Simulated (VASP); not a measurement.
# LiRe3 (Fm-3m) in VASP: a series of runs

LiRe3 is run at these levels: PBE+D3(BJ); tasks: single point, relaxation of cell and atoms.

Everything below comes from runs of VASP 6.6.1. Logs are shortened: lines on timing, memory, paths and dates and some standing lists are left out, and cuts for length are marked.

**1. The cell of the first run**

It takes space group Fm-3m (No. 225, cubic). The conventional cell has a = 6.004 Å, b = 6.004 Å, c = 6.004 Å, α = 90.00°, β = 90.00°, γ = 90.00°. Within 3.4 Å of Li (site symmetry m-3m) lie 14 Re at 2.60 to 3.00 Å. Within 3.4 Å of Re (site symmetry m-3m) lie 8 Re at 2.60 Å and 6 Li at 3.00 Å. Within 3.4 Å of Re (site symmetry -43m) lie 4 Li at 2.60 Å and 10 Re at 2.60 to 3.00 Å.

**2. Single point, PBE+D3(BJ)**

INCAR reads:

```
SYSTEM = LiRe3
  ALGO = Normal
  EDIFF = 1E-6
  ENCUT = 750
  GGA = PE
  GGA_COMPAT = .False.
  ISIF = 2
  ISMEAR = 0
  IVDW = 12
  LASPH = .True.
  LCHARG = .False.
  LREAL = .False.
  LWAVE = .False.
  NBANDS = 20
  NELM = 120
  PREC = Accurate
  SIGMA = 0.1
```

KPOINTS reads:

```
k-points
0
Gamma
  6 6 6
  0 0 0
```

POSCAR reads:

```
LiRe3
1.0
    0.0000000000      3.0019212113      3.0019212113
    3.0019212113      0.0000000000      3.0019212113
    3.0019212113      3.0019212113      0.0000000000
Li Re
1 3
Direct
    0.0000000000      0.0000000000      0.0000000000
    0.5000000000      0.5000000000      0.5000000000
    0.2500000000      0.2500000000      0.2500000000
    0.7500000000      0.7500000000      0.7500000000
```

Potentials or basis: VASP PAW PBE potentials, release 64 (Li_sv, Re).

The run is started by

```console
$ cat potpaw_PBE.64/Li_sv/POTCAR potpaw_PBE.64/Re/POTCAR > POTCAR
$ mpirun -np 1 vasp_std > vasp.out
```

OUTCAR:

```text
SYSTEM = LiRe3
   EDIFF = 1E-6
   ENCUT = 750
   GGA = PE
   ISIF = 2
   ISMEAR = 0
   IVDW = 12
   LASPH = .True.
   LREAL = .False.
   NELM = 120
   PREC = Accurate
 IVDW          = 12

 ion  position               nearest neighbor table
   1  0.000  0.000  0.000-   4 2.60   4 2.60   4 2.60   3 2.60   4 2.60   3 2.60   3 2.60   3 2.60
                             2 3.00   2 3.00   2 3.00   2 3.00   2 3.00   2 3.00
   2  0.500  0.500  0.500-   3 2.60   3 2.60   3 2.60   3 2.60   4 2.60   4 2.60   4 2.60   4 2.60
                             1 3.00   1 3.00   1 3.00   1 3.00   1 3.00   1 3.00
   3  0.250  0.250  0.250-   1 2.60   1 2.60   1 2.60   1 2.60   2 2.60   2 2.60   2 2.60   2 2.60
                             4 3.00   4 3.00   4 3.00   4 3.00   4 3.00   4 3.00
   4  0.750  0.750  0.750-   2 2.60   2 2.60   2 2.60   1 2.60   2 2.60   1 2.60   1 2.60   1 2.60
                             3 3.00   3 3.00   3 3.00   3 3.00   3 3.00   3 3.00

  LATTYP: Found a face centered cubic cell.
 ALAT       =     6.0038424226

  Lattice vectors:

 A1 = (   0.0000000000,   3.0019212113,   3.0019212113)
 A2 = (   3.0019212113,   0.0000000000,   3.0019212113)
 A3 = (   3.0019212113,   3.0019212113,   0.0000000000)

Analysis of symmetry for initial positions (statically):
=====================================================================
 Subroutine PRICEL returns:
 Original cell was already a primitive cell.

 Routine SETGRP: Setting up the symmetry group for a
 face centered cubic supercell.

 Subroutine GETGRP returns: Found 48 space group operations
 (whereof 48 operations were pure point group operations)
 out of a pool of 48 trial point group operations.

The static configuration has the point symmetry O_h .

Analysis of symmetry for dynamics (positions and initial velocities):
=====================================================================
 Subroutine PRICEL returns:
 Original cell was already a primitive cell.

 Routine SETGRP: Setting up the symmetry group for a
 face centered cubic supercell.

 Subroutine GETGRP returns: Found 48 space group operations
 (whereof 48 operations were pure point group operations)
 out of a pool of 48 trial point group operations.

The dynamic configuration has the point symmetry O_h .

 Subroutine INISYM returns: Found 48 space group operations
 (whereof 48 operations are pure point group operations),
 and found     1 'primitive' translations

----------------------------------------------------------------------------------------

                                     Primitive cell

  volume of cell :      54.1038

  direct lattice vectors                    reciprocal lattice vectors
     0.000000000  3.001921211  3.001921211    -0.166560001  0.166560001  0.166560001
     3.001921211  0.000000000  3.001921211     0.166560001 -0.166560001  0.166560001
     3.001921211  3.001921211  0.000000000     0.166560001  0.166560001 -0.166560001

  length of vectors
     4.245357690  4.245357690  4.245357690     0.288490384  0.288490384  0.288490384

  position of ions in fractional coordinates (direct lattice)
     0.000000000  0.000000000  0.000000000
     0.500000000  0.500000000  0.500000000
     0.250000000  0.250000000  0.250000000
     0.750000000  0.750000000  0.750000000

  ion indices of the primitive-cell ions
   primitive index   ion index
                 1           1
                 2           2
                 3           3
                 4           4

----------------------------------------------------------------------------------------

 KPOINTS: k-points

Automatic generation of k-mesh.
 Grid dimensions read from file:
 generate k-points for:    6    6    6

 Generating k-lattice:

  Cartesian coordinates                     Fractional coordinates (reciprocal lattice)
    -0.027760000  0.027760000  0.027760000     0.166666667  0.000000000  0.000000000
     0.027760000 -0.027760000  0.027760000     0.000000000  0.166666667  0.000000000
     0.027760000  0.027760000 -0.027760000     0.000000000  0.000000000  0.166666667

  Length of vectors
     0.048081731  0.048081731  0.048081731

  Shift w.r.t. Gamma in fractional coordinates (k-lattice)
     0.000000000  0.000000000  0.000000000

 Subroutine IBZKPT returns following result:
 ===========================================

 Found     16 irreducible k-points:

 Following reciprocal coordinates:
            Coordinates               Weight
  0.000000  0.000000  0.000000      1.000000
  0.166667  0.000000  0.000000      8.000000
  0.333333  0.000000  0.000000      8.000000
  0.500000  0.000000  0.000000      4.000000
  0.166667  0.166667  0.000000      6.000000
  0.333333  0.166667  0.000000     24.000000
[... 8 lines left out ...]
 -0.333333  0.333333  0.166667     24.000000
 -0.333333  0.500000  0.166667     12.000000
   k-points           NKPTS =     16   k-points in BZ     NKDIM =     16   number of bands    NBANDS=     20
   number of dos      NEDOS =    301   number of ions     NIONS =      4
   total plane-waves  NPLWV =  64000
   dimension x,y,z NGX =    40 NGY =   40 NGZ =   40
   dimension x,y,z NGXF=    80 NGYF=   80 NGZF=   80
   ions per type =               1   3
   NGX,Y,Z   is equivalent  to a cutoff of  15.66, 15.66, 15.66 a.u.
   NGXF,Y,Z  is equivalent  to a cutoff of  31.33, 31.33, 31.33 a.u.
 SYSTEM =  LiRe3
   PREC   = accura    normal or accurate (medium, high low for compatibility)
   ISTART =      0    job   : 0-new  1-cont  2-samecut
   ICHARG =      2    charge: 1-file 2-atom 10-const
   ISPIN  =      1    spin polarized calculation?
   LNONCOLLINEAR =      F non collinear calculations
   LSORBIT =      F    spin-orbit coupling
   LASPH  =      T    aspherical Exc in radial PAW
   ENCUT  =  750.0 eV  55.12 Ry    7.42 a.u.   9.48  9.48  9.48*2*pi/ulx,y,z
   NELM   =    120;   NELMIN=  2; NELMDL= -5     # of ELM steps
   EDIFF  = 0.1E-05   stopping-criterion for ELM
   LREAL  =      F    real-space projection
   EDIFFG = 0.1E-04   stopping-criterion for IOM
   NSW    =      0    number of steps for IOM
   IBRION =     -1    ionic relax: 0-MD 1-quasi-New 2-CG
   NFREE  =      0    steps in history (QN), initial steepest desc. (CG)
   ISIF   =      2    stress and relaxation
   ISYM   =      2    0-nonsym 1-usesym 2-fastsym
   POTIM  = 0.5000    time-step for ionic-motion
   TEBEG  =    0.0;   TEEND  =   0.0 temperature during run
   PSTRESS=    0.0 pullay stress
   NELECT =      24.0000    total number of electrons
   NUPDOWN=      -1.0000    fix difference up-down
   EMIN   =  10.00;   EMAX   =-10.00  energy-range for DOS
   EFERMI =   0.00;   METHOD = LEGACY
   ISMEAR =     0;   SIGMA  =   0.10  broadening in eV -4-tet -1-fermi 0-gaus
   EFERMI_NEDOS =   21; number of points for ismear=-14 and -15
   IALGO  =     38    algorithm
   IMIX   =      4    mixing-type and parameters
     AMIX     =   0.40;   BMIX     =  1.00
     AMIX_MAG =   1.60;   BMIX_MAG =  1.00
  volume/ion in A,a.u.               =      13.53        91.28
  Fermi-wavevector in a.u.,A,eV,Ry     =   1.248540  2.359399 21.209487  1.558853
  Thomas-Fermi vector in A             =   2.382622
   LORBIT       =      0    0 simple, 1 ext, 2 COOP (PROOUT), +10 PAW based schemes
   GGA     = PE    functional components
   LHFCALC =     F    Hartree Fock is set to
   AEXX    =    0.0000 exact exchange contribution
   IVDW    =    12    specifies the selected vdW correction
   LEPSILON=     F    determine dielectric tensor
   LRPA    =     F    only Hartree local field effects (RPA)
 non-spin polarized calculation
 Gauss-broadening in eV      SIGMA  =   0.10
  energy-cutoff  :      750.00
  volume of cell :       54.10
 maximum number of plane-waves:      2565
 NGX is ok and might be reduce to    40

 number of electron      24.0000002 magnetization

 Free energy of the ion-electron system (eV)
  ---------------------------------------------------
  ext. energy  EPLUGINS =         0.00000000
  ---------------------------------------------------
  free energy    TOTEN  =       -38.34060128 eV

  energy without entropy =      -38.32547101  energy(sigma->0) =      -38.33303614

 E-fermi :   6.9607     XC(G=0): -12.8977

 val. band max:        6.8781674315   @ k =   0.3333   0.0000   0.0000
 cond. band min:       7.0464641363   @ k =  -0.1667   0.1667   0.0000
 fundamental gap:      0.1682967048
 Fermi energy:         6.9606563032

 k-point     1 :       0.0000    0.0000    0.0000
  band No.  band energies     occupation
      1     -37.6579      2.00000
      2      -1.9601      2.00000
      3       1.6900      2.00000
      4       1.6900      2.00000
      5       3.3023      2.00000
      6       3.3023      2.00000
[... 12 lines left out ...]
     19      15.2809      0.00000
     20      15.2914      0.00000

 k-point     2 :       0.1667    0.0000    0.0000
  band No.  band energies     occupation
      1     -37.6575      2.00000
      2      -1.5196      2.00000
      3       1.8698      2.00000
      4       1.8699      2.00000
      5       2.9671      2.00000
      6       3.3949      2.00000
[... 12 lines left out ...]
     19      15.5794      0.00000
     20      15.5809      0.00000

 k-point     3 :       0.3333    0.0000    0.0000
  band No.  band energies     occupation
      1     -37.6567      2.00000
      2      -0.3607      2.00000
      3       2.3662      2.00000
      4       2.3662      2.00000
      5       2.8490      2.00000
      6       3.3522      2.00000
[... 12 lines left out ...]
     19      16.1284      0.00000
     20      16.1584      0.00000

 k-point     4 :       0.5000    0.0000    0.0000
  band No.  band energies     occupation
      1     -37.6563      2.00000
      2       0.5944      2.00000
      3       2.6859      2.00000
      4       2.7431      2.00000
      5       2.7431      2.00000
      6       3.0489      2.00000
[... 12 lines left out ...]
     19      16.2253      0.00000
     20      16.2486      0.00000

 k-point     5 :       0.1667    0.1667    0.0000
  band No.  band energies     occupation
      1     -37.6574      2.00000
      2      -1.3859      2.00000
      3       1.7962      2.00000
      4       2.0248      2.00000
      5       3.2268      2.00000
      6       3.2268      2.00000
[... 12 lines left out ...]
     19      15.1983      0.00000
     20      15.2012      0.00000

 k-point     6 :       0.3333    0.1667    0.0000
  band No.  band energies     occupation
      1     -37.6567      2.00000
      2      -0.4897      2.00000
      3       2.0074      2.00000
      4       2.5030      2.00000
      5       2.8098      2.00000
      6       2.8949      2.00000
[... 12 lines left out ...]
     19      13.5496      0.00000
     20      14.2482      0.00000

 k-point     7 :       0.5000    0.1667    0.0000
  band No.  band energies     occupation
      1     -37.6563      2.00000
      2       0.6858      2.00000
      3       2.0510      2.00000
      4       2.4065      2.00000
      5       2.9015      2.00000
      6       2.9903      2.00000
[... 12 lines left out ...]
     19      13.4540      0.00000
     20      14.0275      0.00000
[... 93 lines left out ...]
 k-point    12 :      -0.3333    0.3333    0.0000
  band No.  band energies     occupation
      1     -37.6561      2.00000
      2       1.0545      2.00000
      3       1.8932      2.00000
      4       2.1757      2.00000
      5       2.5684      2.00000
      6       3.1694      2.00000
[... 12 lines left out ...]
     19      11.5143      0.00000
     20      12.1753      0.00000

 k-point    13 :       0.5000    0.5000    0.0000
  band No.  band energies     occupation
      1     -37.6560      2.00000
      2       1.3367      2.00000
      3       1.3437      2.00000
      4       1.3864      2.00000
      5       3.2000      2.00000
      6       3.4186      2.00000
[... 12 lines left out ...]
     19      10.2442      0.00000
     20      10.6378      0.00000

 k-point    14 :       0.5000    0.3333    0.1667
  band No.  band energies     occupation
      1     -37.6563      2.00000
      2       0.4177      2.00000
      3       2.0633      2.00000
      4       2.0838      2.00000
      5       2.7147      2.00000
      6       3.1388      2.00000
[... 12 lines left out ...]
     19      12.1301      0.00000
     20      12.6011      0.00000

 k-point    15 :      -0.3333    0.3333    0.1667
  band No.  band energies     occupation
      1     -37.6561      2.00000
      2       1.1761      2.00000
      3       1.5803      2.00000
      4       2.3688      2.00000
      5       2.3695      2.00000
      6       3.4628      2.00000
[... 12 lines left out ...]
     19      11.9017      0.00000
     20      11.9704      0.00000

 k-point    16 :      -0.3333    0.5000    0.1667
  band No.  band energies     occupation
      1     -37.6560      2.00000
      2       1.3672      2.00000
      3       1.4385      2.00000
      4       1.7552      2.00000
      5       2.7300      2.00000
      6       3.5564      2.00000
[... 12 lines left out ...]
     19      10.7423      0.00000
     20      11.0801      0.00000

------------------------ aborting loop because EDIFF is reached ----------------------------------------

 Edisp (eV)   -2.26434

 E8    (eV) :    -1.1099

  FORCE on cell =-STRESS in cart. coord.  units (eV):
  Direction    XX          YY          ZZ          XY          YZ          ZX
  --------------------------------------------------------------------------------------
  -------------------------------------------------------------------------------------
  Total       1.24954     1.24954     1.24954     0.00000     0.00000     0.00000
  in kB      37.00274    37.00274    37.00274     0.00000     0.00000     0.00000
  external pressure =       37.00 kB  Pullay stress =        0.00 kB

 VOLUME and BASIS-vectors are now :
 -----------------------------------------------------------------------------
  energy-cutoff  :      750.00
  volume of cell :       54.10
      direct lattice vectors                 reciprocal lattice vectors
     0.000000000  3.001921211  3.001921211    -0.166560001  0.166560001  0.166560001
     3.001921211  0.000000000  3.001921211     0.166560001 -0.166560001  0.166560001
     3.001921211  3.001921211  0.000000000     0.166560001  0.166560001 -0.166560001

 POSITION                                       TOTAL-FORCE (eV/Angst)
 -----------------------------------------------------------------------------------
      0.00000      0.00000      0.00000         0.000000      0.000000      0.000000
      3.00192      3.00192      3.00192         0.000000      0.000000      0.000000
      1.50096      1.50096      1.50096        -0.000000      0.000000     -0.000000
      4.50288      4.50288      4.50288         0.000000     -0.000000      0.000000
 -----------------------------------------------------------------------------------
    total drift:                               -0.000000      0.000000      0.000000

  FREE ENERGIE OF THE ION-ELECTRON SYSTEM (eV)
  ---------------------------------------------------
  free  energy   TOTEN  =       -40.6049427661 eV

  energy  without entropy=      -40.5898124891  energy(sigma->0) =      -40.59737763
```

Run time: 55 s. Hardware: 1 thread of Intel Xeon 8481C, shared host; peak memory 0.26 GiB.

Results:

| Item | Value |
| --- | --- |
| Free energy | -40.6049 eV |
| Pressure | 3.7 GPa |
| Band gap on the k mesh | zero (bands 12 and 13 overlap by 2.77 eV) |
| Dispersion energy per atom | -0.566 eV |

Levels at points of the mesh, in eV from the Fermi level:
| k point | band 10 | band 11 | band 12 | band 13 | band 14 | band 15 |
| --- | --- | --- | --- | --- | --- | --- |
| (0.00, 0.00, 0.00) | -2.79 | 2.07 | 2.07 | 2.07 | 2.18 | 2.18 |
| (0.50, 0.00, 0.00) | -1.91 | -0.76 | -0.76 | -0.70 | 2.00 | 2.00 |
| (0.50, 0.50, 0.00) | -0.92 | -0.92 | 0.90 | 0.90 | 1.36 | 1.63 |

Caveat: the cell stands under pressure; spin-orbit coupling is left out, which moves the levels of the heavy elements.

(Part 1 of 2 ends here.)

The gap in the log of VASP goes by the Fermi energy; the results here count the filled bands.